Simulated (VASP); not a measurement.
# In2O (P-3m1) in VASP: further runs

Runs on In2O. Level: LDA. Tasks: single point.

All numbers are computed with VASP 6.6.1; they aren't measurements. Logs are shortened: lines on timing, memory, paths and dates and some standing lists are left out, and cuts for length are marked.

## Step 1: The cell of the first run

Symmetry: P-3m1, No. 164, trigonal system. Conventional cell: a = 3.306 Å, b = 3.306 Å, c = 12.223 Å, α = 90.00°, β = 90.00°, γ = 120.00°. Within 3.0 Å of In (site symmetry 3m) lie 3 O at 2.16 Å and 1 In at 2.95 Å. In (site symmetry 3m) has 1 O at 2.29 Å within 3.0 Å. O (site symmetry 3m) has 4 In at 2.16 to 2.29 Å within 2.9 Å.

## Step 2: Single point, LDA

Input file INCAR:

```
  PREC = Accurate
  ENCUT = 600
  EDIFF = 1E-6
  ISMEAR = 0
  SIGMA = 0.1
  LREAL = F
  LASPH = T
  NELM = 120
  ALGO = Normal
  ISIF = 2
  LWAVE = F
  LCHARG = T
  LELF = T
  LVHAR = T
  NBANDS = 41
  GGA_COMPAT = F
```

Input file KPOINTS:

```
Automatic mesh
0
Gamma
  6 6 2
```

Input file POSCAR:

```
In2O
1.0
    3.3057677007      0.0000000000      0.0000000000
   -1.6528838503      2.8628788078      0.0000000000
    0.0000000000      0.0000000000     12.2234571485
In O
4 2
Direct
    0.0000000000      0.0000000000      0.3793001162
    0.0000000000      0.0000000000      0.6206998838
    0.6666666667      0.3333333333      0.1091689300
    0.3333333333      0.6666666667      0.8908310700
    0.6666666667      0.3333333333      0.2966209515
    0.3333333333      0.6666666667      0.7033790485
```

Potentials or basis: VASP PAW LDA potentials, release 64 (In_d, O).

Command:

```bash
cat potpaw_LDA.64/In_d/POTCAR potpaw_LDA.64/O/POTCAR > POTCAR
mpirun -np 1 vasp_std > vasp.out
```

OUTCAR:

```text
PREC = Accurate
   ENCUT = 600
   EDIFF = 1E-6
   ISMEAR = 0
   LREAL = F
   LASPH = T
   NELM = 120
   ISIF = 2

 ion  position               nearest neighbor table
   1  0.000  0.000  0.379-   5 2.16   5 2.16   5 2.16   2 2.95   3 3.81   3 3.81   3 3.81
   2  0.000  0.000  0.621-   6 2.16   6 2.16   6 2.16   1 2.95   4 3.81   4 3.81   4 3.81
   3  0.667  0.333  0.109-   5 2.29   4 3.28   4 3.28   4 3.28   1 3.81   1 3.81   1 3.81
   4  0.333  0.667  0.891-   6 2.29   3 3.28   3 3.28   3 3.28   2 3.81   2 3.81   2 3.81
   5  0.667  0.333  0.297-   1 2.16   1 2.16   1 2.16   3 2.29
   6  0.333  0.667  0.703-   2 2.16   2 2.16   2 2.16   4 2.29

  LATTYP: Found a hexagonal cell.
 ALAT       =     3.3057677007
 C/A-ratio  =     3.6976152758

  Lattice vectors:

 A1 = (   3.3057677007,   0.0000000000,   0.0000000000)
 A2 = (  -1.6528838503,   2.8628788078,   0.0000000000)
 A3 = (   0.0000000000,   0.0000000000,  12.2234571485)

Analysis of symmetry for initial positions (statically):
=====================================================================
 Subroutine PRICEL returns:
 Original cell was already a primitive cell.

 Routine SETGRP: Setting up the symmetry group for a
 hexagonal supercell.

 Subroutine GETGRP returns: Found 12 space group operations
 (whereof 12 operations were pure point group operations)
 out of a pool of 24 trial point group operations.

The static configuration has the point symmetry D_3d.

Analysis of symmetry for dynamics (positions and initial velocities):
=====================================================================
 Subroutine PRICEL returns:
 Original cell was already a primitive cell.

 Routine SETGRP: Setting up the symmetry group for a
 hexagonal supercell.

 Subroutine GETGRP returns: Found 12 space group operations
 (whereof 12 operations were pure point group operations)
 out of a pool of 24 trial point group operations.

The dynamic configuration has the point symmetry D_3d.

 Subroutine INISYM returns: Found 12 space group operations
 (whereof 12 operations are pure point group operations),
 and found     1 'primitive' translations

----------------------------------------------------------------------------------------

                                     Primitive cell

  volume of cell :     115.6829

  direct lattice vectors                    reciprocal lattice vectors
     3.305767701  0.000000000  0.000000000     0.302501594  0.174649377  0.000000000
    -1.652883850  2.862878808  0.000000000     0.000000000  0.349298754  0.000000000
     0.000000000  0.000000000 12.223457148     0.000000000  0.000000000  0.081809916

  length of vectors
     3.305767701  3.305767701 12.223457148     0.349298754  0.349298754  0.081809916

  position of ions in fractional coordinates (direct lattice)
     0.000000000  0.000000000  0.379300116
     0.000000000  0.000000000  0.620699884
     0.666666667  0.333333333  0.109168930
     0.333333333  0.666666667  0.890831070
     0.666666667  0.333333333  0.296620952
     0.333333333  0.666666667  0.703379048

  ion indices of the primitive-cell ions
   primitive index   ion index
                 1           1
                 2           2
                 3           3
                 4           4
                 5           5
                 6           6

----------------------------------------------------------------------------------------

 KPOINTS: Automatic mesh

Automatic generation of k-mesh.
 Grid dimensions read from file:
 generate k-points for:    6    6    2

 Generating k-lattice:

  Cartesian coordinates                     Fractional coordinates (reciprocal lattice)
     0.050416932  0.029108229  0.000000000     0.166666667  0.000000000  0.000000000
     0.000000000  0.058216459  0.000000000     0.000000000  0.166666667  0.000000000
     0.000000000  0.000000000  0.040904958     0.000000000  0.000000000  0.500000000

  Length of vectors
     0.058216459  0.058216459  0.040904958

  Shift w.r.t. Gamma in fractional coordinates (k-lattice)
     0.000000000  0.000000000  0.000000000

 Subroutine IBZKPT returns following result:
 ===========================================

 Found     14 irreducible k-points:

 Following reciprocal coordinates:
            Coordinates               Weight
  0.000000  0.000000  0.000000      1.000000
  0.166667 -0.000000  0.000000      6.000000
  0.333333 -0.000000  0.000000      6.000000
  0.500000 -0.000000  0.000000      3.000000
  0.166667  0.166667  0.000000      6.000000
  0.333333  0.166667  0.000000     12.000000
  0.333333  0.333333  0.000000      2.000000
  0.000000  0.000000  0.500000      1.000000
  0.166667 -0.000000  0.500000      6.000000
  0.333333 -0.000000  0.500000      6.000000
  0.500000 -0.000000  0.500000      3.000000
  0.166667  0.166667  0.500000      6.000000
  0.333333  0.166667  0.500000     12.000000
  0.333333  0.333333  0.500000      2.000000
   k-points           NKPTS =     14   k-points in BZ     NKDIM =     14   number of bands    NBANDS=     41
   number of dos      NEDOS =    301   number of ions     NIONS =      6
   total plane-waves  NPLWV =  76832
   dimension x,y,z NGX =    28 NGY =   28 NGZ =   98
   dimension x,y,z NGXF=    56 NGYF=   56 NGZF=  196
   ions per type =               4   2
   NGX,Y,Z   is equivalent  to a cutoff of  14.08, 14.08, 13.33 a.u.
   NGXF,Y,Z  is equivalent  to a cutoff of  28.16, 28.16, 26.66 a.u.
 SYSTEM =  unknown system
   PREC   = accura    normal or accurate (medium, high low for compatibility)
   ISTART =      0    job   : 0-new  1-cont  2-samecut
   ICHARG =      2    charge: 1-file 2-atom 10-const
   ISPIN  =      1    spin polarized calculation?
   LNONCOLLINEAR =      F non collinear calculations
   LSORBIT =      F    spin-orbit coupling
   LASPH  =      T    aspherical Exc in radial PAW
   ENCUT  =  600.0 eV  44.10 Ry    6.64 a.u.   6.60  6.60 24.41*2*pi/ulx,y,z
   NELM   =    120;   NELMIN=  2; NELMDL= -5     # of ELM steps
   EDIFF  = 0.1E-05   stopping-criterion for ELM
   LREAL  =      F    real-space projection
   EDIFFG = 0.1E-04   stopping-criterion for IOM
   NSW    =      0    number of steps for IOM
   IBRION =     -1    ionic relax: 0-MD 1-quasi-New 2-CG
   NFREE  =      0    steps in history (QN), initial steepest desc. (CG)
   ISIF   =      2    stress and relaxation
   ISYM   =      2    0-nonsym 1-usesym 2-fastsym
   POTIM  = 0.5000    time-step for ionic-motion
   TEBEG  =    0.0;   TEEND  =   0.0 temperature during run
   PSTRESS=    0.0 pullay stress
   NELECT =      64.0000    total number of electrons
   NUPDOWN=      -1.0000    fix difference up-down
   EMIN   =  10.00;   EMAX   =-10.00  energy-range for DOS
   EFERMI =   0.00;   METHOD = LEGACY
   ISMEAR =     0;   SIGMA  =   0.10  broadening in eV -4-tet -1-fermi 0-gaus
   EFERMI_NEDOS =   21; number of points for ismear=-14 and -15
   IALGO  =     38    algorithm
   IMIX   =      4    mixing-type and parameters
     AMIX     =   0.40;   BMIX     =  1.00
     AMIX_MAG =   1.60;   BMIX_MAG =  1.00
  volume/ion in A,a.u.               =      19.28       130.11
  Fermi-wavevector in a.u.,A,eV,Ry     =   1.343935  2.539670 24.574328  1.806162
  Thomas-Fermi vector in A             =   2.471969
   LORBIT       =      0    0 simple, 1 ext, 2 COOP (PROOUT), +10 PAW based schemes
   GGA     = CA    functional components
   LHFCALC =     F    Hartree Fock is set to
   AEXX    =    0.0000 exact exchange contribution
   IVDW    =     0    specifies the selected vdW correction
   LEPSILON=     F    determine dielectric tensor
   LRPA    =     F    only Hartree local field effects (RPA)
 non-spin polarized calculation
 Gauss-broadening in eV      SIGMA  =   0.10
  energy-cutoff  :      600.00
  volume of cell :      115.68
 maximum number of plane-waves:      3924
 NGX is ok and might be reduce to    28

 number of electron      63.9999989 magnetization

 Free energy of the ion-electron system (eV)
  ---------------------------------------------------
  ext. energy  EPLUGINS =         0.00000000
  ---------------------------------------------------
  free energy    TOTEN  =       -29.08500650 eV

  energy without entropy =      -29.07509720  energy(sigma->0) =      -29.08005185

 E-fermi :   7.5450     XC(G=0): -10.7826

 val. band max:        7.4870936637   @ k =   0.3333  -0.0000   0.5000
 cond. band min:       7.6041340220   @ k =   0.1667   0.1667   0.0000
 fundamental gap:      0.1170403583
 Fermi energy:         7.5449752227

 k-point     1 :       0.0000    0.0000    0.0000
  band No.  band energies     occupation
      1     -12.3367      2.00000
      2     -12.3248      2.00000
      3      -7.8470      2.00000
      4      -7.7683      2.00000
      5      -7.7683      2.00000
      6      -7.7588      2.00000
[... 33 lines left out ...]
     40      16.5677      0.00000
     41      17.4376      0.00000

 k-point     2 :       0.1667   -0.0000    0.0000
  band No.  band energies     occupation
      1     -12.2810      2.00000
      2     -12.2728      2.00000
      3      -7.8169      2.00000
      4      -7.7106      2.00000
      5      -7.6879      2.00000
      6      -7.6870      2.00000
[... 33 lines left out ...]
     40      15.0765      0.00000
     41      15.2769      0.00000

 k-point     3 :       0.3333   -0.0000    0.0000
  band No.  band energies     occupation
      1     -12.1862      2.00000
      2     -12.1833      2.00000
      3      -7.7777      2.00000
      4      -7.7116      2.00000
      5      -7.6216      2.00000
      6      -7.5951      2.00000
[... 435 lines left out ...]
      2     -12.1444      2.00000
      3      -7.7197      2.00000
      4      -7.6887      2.00000
      5      -7.6565      2.00000
      6      -7.5680      2.00000
[... 33 lines left out ...]
     40      12.4763      0.00000
     41      13.0786      0.00000

 k-point    14 :       0.3333    0.3333    0.5000
  band No.  band energies     occupation
      1     -12.1255      2.00000
      2     -12.1255      2.00000
      3      -7.7022      2.00000
      4      -7.7022      2.00000
      5      -7.6254      2.00000
      6      -7.4857      2.00000
[... 33 lines left out ...]
     40      11.9864      0.00000
     41      13.6130      0.00000

------------------------ aborting loop because EDIFF is reached ----------------------------------------

  FORCE on cell =-STRESS in cart. coord.  units (eV):
  Direction    XX          YY          ZZ          XY          YZ          ZX
  --------------------------------------------------------------------------------------
  -------------------------------------------------------------------------------------
  Total        0.1048896      0.1048896      0.3820633      0.0000000      0.0000000      0.0000000
  in kB        1.4526930      1.4526930      5.2914721      0.0000000      0.0000000      0.0000000
  external PRESSURE =       2.7322860 kB  Pullay stress =       0.0000000 kB

 VOLUME and BASIS-vectors are now :
 -----------------------------------------------------------------------------
  energy-cutoff  :      600.00
  volume of cell :      115.68
      direct lattice vectors                 reciprocal lattice vectors
     3.305767701  0.000000000  0.000000000     0.302501594  0.174649377  0.000000000
    -1.652883850  2.862878808  0.000000000     0.000000000  0.349298754  0.000000000
     0.000000000  0.000000000 12.223457148     0.000000000  0.000000000  0.081809916

 POSITION                                       TOTAL-FORCE (eV/Angst)
 -----------------------------------------------------------------------------------
      0.00000      0.00000      4.63636         0.000000      0.000000      0.054261
      0.00000      0.00000      7.58710         0.000000      0.000000     -0.054261
      1.65288      0.95429      1.33442        -0.000000      0.000000      0.001393
     -0.00000      1.90859     10.88904         0.000000      0.000000     -0.001393
      1.65288      0.95429      3.62573        -0.000000     -0.000000     -0.055173
     -0.00000      1.90859      8.59772        -0.000000      0.000000      0.055173
 -----------------------------------------------------------------------------------
    total drift:                               -0.000000     -0.000000      0.000000

  FREE ENERGIE OF THE ION-ELECTRON SYSTEM (eV)
  ---------------------------------------------------
  free  energy   TOTEN  =       -29.0850065039 eV

  energy  without entropy=      -29.0750971998  energy(sigma->0) =      -29.08005185
```

It took 76 s on 1 thread of Intel Xeon Platinum 8375C at 2.90GHz (Ice Lake), shared host; peak memory 0.24 GiB.

What came out:

```
Free energy            : -29.0850 eV
Pressure               : 0.3 GPa
Largest force          : 0.055 eV/Å
Band gap on the k mesh : zero (bands 32 and 33 overlap by 0.93 eV)
```

Forces on the atoms (eV/Å):
```
In   0.000  0.000  0.054
In   0.000  0.000 -0.054
In   0.000  0.000  0.001
In   0.000  0.000 -0.001
O    0.000  0.000 -0.055
O    0.000  0.000  0.055
```

Caveat: the k points lie up to 0.37 Å⁻¹ apart, too coarse for converged energies and pressures of a metal; spin-orbit coupling is left out, which moves the levels of the heavy elements.

[end of part 1 of 2]

The gap in the log of VASP goes by the Fermi energy; the results here count the filled bands.